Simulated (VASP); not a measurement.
H2Os, 3 atoms in the cell. It takes space group P4mm (No. 99, tetragonal). Conventional cell: a = 2.652 Å, b = 2.652 Å, c = 4.531 Å, α = 90.00°, β = 90.00°, γ = 90.00°. Within 2.7 Å of H (site symmetry 4mm) lie 2 Os at 1.95 to 2.58 Å and 4 H at 2.65 Å. H (site symmetry 4mm) has 4 Os at 1.90 Å within 2.5 Å. Within 2.7 Å of Os (site symmetry 4mm) lie 6 H at 1.90 to 2.58 Å and 4 Os at 2.65 Å. The cell was generated, and may not be a known phase.

| Item | Value |
| --- | --- |
| Program | VASP 6.6.1 |
| Task | relaxation of cell and atoms |
| Functional | PBE |
| Potentials or basis | VASP PAW PBE potentials, release 64 (H, Os) |
| Cutoff | 600 eV |
| k mesh | 6 × 6 × 4 |
| Occupations | gaussian, width 0.1 eV |
| Spin | no spin polarisation |
| Dipole correction | no |
| Further INCAR settings | ALGO = Normal; EDIFF = 1e-07; IBRION = 2; EDIFFG = -0.04; NSW = 90; ISIF = 3 |

Potentials or basis: VASP PAW PBE potentials, release 64 (H, Os).

Run with:

```bash
$ cat potpaw_PBE.64/H/POTCAR potpaw_PBE.64/Os/POTCAR > POTCAR
$ mpirun -np 1 vasp_std > vasp.out
```

Hardware: 1 thread of Intel Xeon 8481C (shared host).

Problem. Estimate the wall time of this run.

Solution. Run time: 3.9 min on 1 thread of Intel Xeon 8481C (shared host), peak memory 0.17 GiB. Counts: scf iterations 191, k points 30, ion steps 25.
